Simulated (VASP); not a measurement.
Runs of VASP 6.6.1 on NiO. The structure is that of space group Fm-3m (No. 225), or close to it. The cells are those of the table. 

```csv
cell,gap on the mesh (eV),pressure (GPa)
"a = 2.961 Å, angles 60.0°, 2 atoms",none,-3.7
"a = 2.941 Å, angles 60.0°, 2 atoms",none,0.1
"a = 2.980 Å, angles 60.0°, 2 atoms",none,(a)
"a = 2.950 Å, angles 60.0°, 2 atoms",none,-1.7
```

Alike in all rows: task single point; level PBE; potentials or basis VASP PAW PBE potentials, release 64 (Ni, O); no spin polarisation; k mesh 14 × 14 × 14; cutoff (eV) 520; smearing gaussian 0.05 eV.

Problem. Estimate the missing entries.

Solution. (a) -7.3.

Caveats: the run has no spin polarisation; semilocal functionals often make such compounds metallic where correlation or magnetic order opens a gap, which also shifts bond lengths.

A gap of «none» marks levels without a gap at the run's occupations.

Timing: 4 timed runs behind this (PBE single point; inputs of 2 atoms) needed 16 to 17 s of wall time each, on one MPI rank of Intel Xeon Platinum 8488C (Sapphire Rapids). Launch command: `mpirun -np 1 vasp_std > vasp.out`. The hosts were shared with other jobs, which can slow a run.
